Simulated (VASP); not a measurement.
# PtC (F-43m) in VASP: single point with PBE

Aim: the single point of PtC with PBE.

Program: VASP 6.6.1. These are calculated values, not measurements. Logs are shortened: lines on timing, memory, paths and dates and some standing lists are left out, and cuts for length are marked.

## Step 1: The cell of the first run

It takes space group F-43m (No. 216, cubic). The conventional cell has a = 4.718 Å, b = 4.718 Å, c = 4.718 Å, α = 90.00°, β = 90.00°, γ = 90.00°. Pt (site symmetry -43m) has 4 C at 2.04 Å within 2.7 Å. Within 2.7 Å of C (site symmetry -43m) lie 4 Pt at 2.04 Å.

## Step 2: Single point, PBE

INCAR

```
PREC     = Accurate       # precision mode
ENCUT    = 600            # plane-wave cutoff, eV
EDIFF    = 1E-6           # SCF threshold, eV
ISMEAR   = 0              # smearing method
SIGMA    = 0.1            # smearing width, eV
LREAL    = F              # projectors in reciprocal space
LASPH    = T              # aspherical terms in the spheres
NELM     = 120            # most SCF steps
ALGO     = Normal         # electronic algorithm
ISIF     = 2              # what is computed and relaxed
LWAVE    = F              # write WAVECAR
LCHARG   = F              # write CHGCAR
GGA      = PE             # functional
NBANDS   = 38             # bands
GGA_COMPAT= F
```

KPOINTS

```
Automatic mesh
0
Gamma
  8 4 4
```

POSCAR

```
PtC
1.0
   -2.3590187471      0.0000000000     -2.3590187471
   -2.3590187471     -4.7180374942      2.3590187471
   -2.3590187471      4.7180374942      2.3590187471
Pt C
4 4
Direct
    0.5000000000      0.5000000000      0.0000000000
    1.0000000000      0.0000000000      0.0000000000
    0.0000000000      0.5000000000      0.5000000000
    0.5000000000      0.0000000000      0.5000000000
    0.5000000000      0.8750000000      0.1250000000
    0.0000000000      0.3750000000      0.1250000000
    0.0000000000      0.8750000000      0.6250000000
    0.5000000000      0.3750000000      0.6250000000
```

Potentials or basis: VASP PAW PBE potentials, release 64 (Pt, C).

Run with:

```bash
$ cat potpaw_PBE.64/Pt/POTCAR potpaw_PBE.64/C/POTCAR > POTCAR
$ mpirun -np 1 vasp_std > vasp.out
```

OUTCAR:

```text
PREC = Accurate
   ENCUT = 600
   EDIFF = 1E-6
   ISMEAR = 0
   LREAL = F
   LASPH = T
   NELM = 120
   ISIF = 2
   GGA = PE

 ion  position               nearest neighbor table
   1  0.500  0.500  0.000-   5 2.04   6 2.04   8 2.04   6 2.04   3 3.34   4 3.34   3 3.34   2 3.34
                             4 3.34   2 3.34   3 3.34   2 3.34   3 3.34   2 3.34
   2  0.000  0.000  0.000-   5 2.04   6 2.04   7 2.04   5 2.04   3 3.34   4 3.34   4 3.34   1 3.34
                             3 3.34   1 3.34   4 3.34   1 3.34   4 3.34   1 3.34
   3  0.000  0.500  0.500-   6 2.04   7 2.04   8 2.04   8 2.04   2 3.34   4 3.34   1 3.34   4 3.34
                             2 3.34   1 3.34   4 3.34   1 3.34   1 3.34   4 3.34
   4  0.500  0.000  0.500-   5 2.04   7 2.04   8 2.04   7 2.04   2 3.34   3 3.34   2 3.34   3 3.34
                             1 3.34   2 3.34   3 3.34   1 3.34   2 3.34   3 3.34
   5  0.500  0.875  0.125-   1 2.04   2 2.04   4 2.04   2 2.04
   6  0.000  0.375  0.125-   1 2.04   2 2.04   3 2.04   1 2.04
   7  0.000  0.875  0.625-   2 2.04   3 2.04   4 2.04   4 2.04
   8  0.500  0.375  0.625-   1 2.04   3 2.04   4 2.04   3 2.04

  LATTYP: Found a base centered orthorhombic cell.
 ALAT       =     6.6723126121
 B/A-ratio  =     1.4142135624
 C/A-ratio  =     0.5000000000

  Lattice vectors:

 A1 = (  -2.3590187471,  -4.7180374942,   2.3590187471)
 A2 = (  -2.3590187471,   4.7180374942,   2.3590187471)
 A3 = (  -2.3590187471,   0.0000000000,  -2.3590187471)

Analysis of symmetry for initial positions (statically):
=====================================================================
 Subroutine PRICEL returns following result:

  LATTYP: Found a face centered cubic cell.
 ALAT       =     4.7180374942

  Lattice vectors:

 A1 = (   0.0000000000,  -2.3590187471,   2.3590187471)
 A2 = (  -2.3590187471,   0.0000000000,   2.3590187471)
 A3 = (  -2.3590187471,  -2.3590187471,   0.0000000000)

   4 primitive cells build up your supercell.

 Routine SETGRP: Setting up the symmetry group for a
 base centered orthorhombic supercell.

 Subroutine GETGRP returns: Found  4 space group operations
 (whereof  4 operations were pure point group operations)
 out of a pool of  8 trial point group operations.

The static configuration has the point symmetry C_2v.

Analysis of symmetry for dynamics (positions and initial velocities):
=====================================================================
 Subroutine PRICEL returns following result:

  LATTYP: Found a face centered cubic cell.
 ALAT       =     4.7180374942

  Lattice vectors:

 A1 = (   0.0000000000,  -2.3590187471,   2.3590187471)
 A2 = (  -2.3590187471,   0.0000000000,   2.3590187471)
 A3 = (  -2.3590187471,  -2.3590187471,   0.0000000000)

   4 primitive cells build up your supercell.

 Routine SETGRP: Setting up the symmetry group for a
 base centered orthorhombic supercell.

 Subroutine GETGRP returns: Found  4 space group operations
 (whereof  4 operations were pure point group operations)
 out of a pool of  8 trial point group operations.

The dynamic configuration has the point symmetry C_2v.

 Subroutine INISYM returns: Found  4 space group operations
 (whereof  4 operations are pure point group operations),
 and found     4 'primitive' translations

----------------------------------------------------------------------------------------

                                     Primitive cell

  volume of cell :      26.2557

  direct lattice vectors                    reciprocal lattice vectors
     0.000000000 -2.359018747  2.359018747     0.211952533 -0.211952533  0.211952533
    -2.359018747  0.000000000  2.359018747    -0.211952533  0.211952533  0.211952533
    -2.359018747 -2.359018747  0.000000000    -0.211952533 -0.211952533 -0.211952533

  length of vectors
     3.336156306  3.336156306  3.336156306     0.367112557  0.367112557  0.367112557

  position of ions in fractional coordinates (direct lattice)
     0.000000000  0.000000000  1.000000000
     0.250000000  0.250000000  0.250000000

  ion indices of the primitive-cell ions
   primitive index   ion index
                 1           1
                 2           5

----------------------------------------------------------------------------------------

 KPOINTS: Automatic mesh

Automatic generation of k-mesh.
 Grid dimensions read from file:
 generate k-points for:    8    4    4

 Generating k-lattice:

  Cartesian coordinates                     Fractional coordinates (reciprocal lattice)
    -0.026494067  0.000000000 -0.026494067     0.125000000  0.000000000  0.000000000
    -0.026494067 -0.026494067  0.026494067     0.000000000  0.250000000  0.000000000
    -0.026494067  0.026494067  0.026494067     0.000000000  0.000000000  0.250000000

  Length of vectors
     0.037468268  0.045889070  0.045889070

  Shift w.r.t. Gamma in fractional coordinates (k-lattice)
     0.000000000  0.000000000  0.000000000

 Subroutine IBZKPT returns following result:
 ===========================================

 Found     35 irreducible k-points:

 Following reciprocal coordinates:
            Coordinates               Weight
  0.000000  0.000000  0.000000      1.000000
  0.125000  0.000000  0.000000      2.000000
  0.250000  0.000000  0.000000      2.000000
  0.375000  0.000000  0.000000      2.000000
  0.500000  0.000000  0.000000      1.000000
  0.000000  0.250000  0.000000      4.000000
[... 16 lines left out ...]
  0.250000  0.500000  0.250000      8.000000
  0.375000  0.500000  0.250000      8.000000
 [... further k-points ...]
   k-points           NKPTS =     35   k-points in BZ     NKDIM =     35   number of bands    NBANDS=     38
   number of dos      NEDOS =    301   number of ions     NIONS =      8
   total plane-waves  NPLWV =  64512
   dimension x,y,z NGX =    28 NGY =   48 NGZ =   48
   dimension x,y,z NGXF=    56 NGYF=   96 NGZF=   96
   ions per type =               4   4
   NGX,Y,Z   is equivalent  to a cutoff of  13.95, 13.81, 13.81 a.u.
   NGXF,Y,Z  is equivalent  to a cutoff of  27.91, 27.62, 27.62 a.u.
 SYSTEM =  unknown system
   PREC   = accura    normal or accurate (medium, high low for compatibility)
   ISTART =      0    job   : 0-new  1-cont  2-samecut
   ICHARG =      2    charge: 1-file 2-atom 10-const
   ISPIN  =      1    spin polarized calculation?
   LNONCOLLINEAR =      F non collinear calculations
   LSORBIT =      F    spin-orbit coupling
   LASPH  =      T    aspherical Exc in radial PAW
   ENCUT  =  600.0 eV  44.10 Ry    6.64 a.u.   6.66 11.54 11.54*2*pi/ulx,y,z
   NELM   =    120;   NELMIN=  2; NELMDL= -5     # of ELM steps
   EDIFF  = 0.1E-05   stopping-criterion for ELM
   LREAL  =      F    real-space projection
   EDIFFG = 0.1E-04   stopping-criterion for IOM
   NSW    =      0    number of steps for IOM
   IBRION =     -1    ionic relax: 0-MD 1-quasi-New 2-CG
   NFREE  =      0    steps in history (QN), initial steepest desc. (CG)
   ISIF   =      2    stress and relaxation
   ISYM   =      2    0-nonsym 1-usesym 2-fastsym
   POTIM  = 0.5000    time-step for ionic-motion
   TEBEG  =    0.0;   TEEND  =   0.0 temperature during run
   PSTRESS=    0.0 pullay stress
   NELECT =      56.0000    total number of electrons
   NUPDOWN=      -1.0000    fix difference up-down
   EMIN   =  10.00;   EMAX   =-10.00  energy-range for DOS
   EFERMI =   0.00;   METHOD = LEGACY
   ISMEAR =     0;   SIGMA  =   0.10  broadening in eV -4-tet -1-fermi 0-gaus
   EFERMI_NEDOS =   21; number of points for ismear=-14 and -15
   IALGO  =     38    algorithm
   IMIX   =      4    mixing-type and parameters
     AMIX     =   0.40;   BMIX     =  1.00
     AMIX_MAG =   1.60;   BMIX_MAG =  1.00
  volume/ion in A,a.u.               =      13.13        88.59
  Fermi-wavevector in a.u.,A,eV,Ry     =   1.327525  2.508659 23.977863  1.762323
  Thomas-Fermi vector in A             =   2.456831
   LORBIT       =      0    0 simple, 1 ext, 2 COOP (PROOUT), +10 PAW based schemes
   GGA     = PE    functional components
   LHFCALC =     F    Hartree Fock is set to
   AEXX    =    0.0000 exact exchange contribution
   IVDW    =     0    specifies the selected vdW correction
   LEPSILON=     F    determine dielectric tensor
   LRPA    =     F    only Hartree local field effects (RPA)
 non-spin polarized calculation
 Gauss-broadening in eV      SIGMA  =   0.10
  energy-cutoff  :      600.00
  volume of cell :      105.02
 maximum number of plane-waves:      3530
 NGX is ok and might be reduce to    28

 number of electron      56.0000008 magnetization

 Free energy of the ion-electron system (eV)
  ---------------------------------------------------
  ext. energy  EPLUGINS =         0.00000000
  ---------------------------------------------------
  free energy    TOTEN  =       -54.18173359 eV

  energy without entropy =      -54.16088569  energy(sigma->0) =      -54.17130964

 E-fermi :   8.5963     XC(G=0): -11.9446

 val. band max:        8.5916291561   @ k =   0.0000   0.5000   0.2500
 cond. band min:       8.6100700723   @ k =   0.5000   0.5000   0.2500
 fundamental gap:      0.0184409162
 Fermi energy:         8.5962730732

 k-point     1 :       0.0000    0.0000    0.0000
  band No.  band energies     occupation
      1      -5.7154      2.00000
      2      -4.0387      2.00000
      3      -4.0387      2.00000
      4      -3.4485      2.00000
      5       0.3893      2.00000
      6       1.2923      2.00000
[... 30 lines left out ...]
     37      13.1627      0.00000
     38      14.3843      0.00000

 k-point     2 :       0.1250    0.0000    0.0000
  band No.  band energies     occupation
      1      -5.5533      2.00000
      2      -3.9466      2.00000
      3      -3.9466      2.00000
      4      -3.4506      2.00000
      5       0.5790      2.00000
      6       1.2085      2.00000
[... 30 lines left out ...]
     37      13.1163      0.00000
     38      14.8662      0.00000

 k-point     3 :       0.2500    0.0000    0.0000
  band No.  band energies     occupation
      1      -5.1134      2.00000
      2      -3.7296      2.00000
      3      -3.7296      2.00000
      4      -3.4937      2.00000
      5       1.0374      2.00000
      6       1.0653      2.00000
[... 30 lines left out ...]
     37      13.2613      0.00000
     38      16.0633      0.00000

 k-point     4 :       0.3750    0.0000    0.0000
  band No.  band energies     occupation
      1      -4.5327      2.00000
      2      -3.6553      2.00000
      3      -3.5233      2.00000
      4      -3.5233      2.00000
      5       1.1228      2.00000
      6       1.4719      2.00000
[... 30 lines left out ...]
     37      14.5827      0.00000
     38      17.2206      0.00000
[... 703 lines left out ...]
      4      -3.6365      2.00000
      5       0.8171      2.00000
      6       0.9514      2.00000
[... 30 lines left out ...]
     37      13.9146      0.00000
     38      14.7333      0.00000

 k-point    23 :       0.2500    0.5000    0.2500
  band No.  band energies     occupation
      1      -4.5013      2.00000
      2      -4.0837      2.00000
      3      -3.9208      2.00000
      4      -3.5234      2.00000
      5       0.6446      2.00000
      6       1.1744      2.00000
[... 30 lines left out ...]
     37      14.5119      0.00000
     38      15.2551      0.00000

 k-point    24 :       0.3750    0.5000    0.2500
  band No.  band energies     occupation
      1      -4.1723      2.00000
      2      -3.8658      2.00000
      3      -3.7495      2.00000
      4      -3.4577      2.00000
      5       0.5042      2.00000
      6       0.8412      2.00000
[... 30 lines left out ...]
     37      14.8153      0.00000
     38      15.4411      0.00000

 [... further k-points ...]

------------------------ aborting loop because EDIFF is reached ----------------------------------------

  FORCE on cell =-STRESS in cart. coord.  units (eV):
  Direction    XX          YY          ZZ          XY          YZ          ZX
  --------------------------------------------------------------------------------------
  -------------------------------------------------------------------------------------
  Total        0.1269065      0.1595845      0.1269065      0.0000000     -0.0000000      0.0818224
  in kB        1.9360218      2.4345411      1.9360218      0.0000000     -0.0000000      1.2482422
  external PRESSURE =       2.1021949 kB  Pullay stress =       0.0000000 kB

 VOLUME and BASIS-vectors are now :
 -----------------------------------------------------------------------------
  energy-cutoff  :      600.00
  volume of cell :      105.02
      direct lattice vectors                 reciprocal lattice vectors
    -2.359018747  0.000000000 -2.359018747    -0.211952533  0.000000000 -0.211952533
    -2.359018747 -4.718037494  2.359018747    -0.105976267 -0.105976267  0.105976267
    -2.359018747  4.718037494  2.359018747    -0.105976267  0.105976267  0.105976267

 POSITION                                       TOTAL-FORCE (eV/Angst)
 -----------------------------------------------------------------------------------
     -2.35902     -2.35902      0.00000         0.000000      0.024132      0.000000
      0.00000      0.00000      0.00000         0.000000      0.024132      0.000000
     -2.35902      0.00000      2.35902         0.000000      0.024132      0.000000
     -2.35902      2.35902      0.00000         0.000000      0.024132      0.000000
     -3.53853     -3.53853      1.17951         0.000000     -0.024132      0.000000
     -1.17951     -1.17951      1.17951         0.000000     -0.024132      0.000000
     -3.53853     -1.17951      3.53853         0.000000     -0.024132      0.000000
     -3.53853      1.17951      1.17951         0.000000     -0.024132      0.000000
 -----------------------------------------------------------------------------------
    total drift:                               -0.000000      0.000007      0.000000

  FREE ENERGIE OF THE ION-ELECTRON SYSTEM (eV)
  ---------------------------------------------------
  free  energy   TOTEN  =       -54.1817335875 eV

  energy  without entropy=      -54.1608856891  energy(sigma->0) =      -54.17130964
```

Wall time 4.5 min (1 thread of Intel Xeon 8481C, shared host); peak memory 0.32 GiB.

Results:

| Property | Result |
| --- | --- |
| Free energy | -54.1817 eV |
| Pressure | 0.2 GPa |
| Band gap on the k mesh | zero (bands 28 and 29 overlap by 1.87 eV) |

Levels at points of the mesh, in eV from the Fermi level:
```csv
k point,band 26,band 27,band 28,band 29,band 30,band 31
"(0.00, 0.00, 0.00)",-2.55,-1.82,-0.60,-0.60,2.30,2.30
"(0.50, 0.00, 0.00)",-2.60,-0.91,-0.91,-0.70,-0.70,0.65
"(0.00, 0.50, 0.00)",-2.20,1.14,1.14,1.20,1.20,1.38
"(0.50, 0.50, 0.00)",-2.20,-2.20,-2.20,1.14,1.14,1.14
"(0.00, 0.50, 0.50)",-0.70,0.65,0.65,2.31,2.31,2.31
"(0.50, 0.50, 0.50)",-2.54,-1.82,-1.82,-0.60,-0.60,-0.60
```

Caveat: spin-orbit coupling is left out, which moves the levels of the heavy elements.
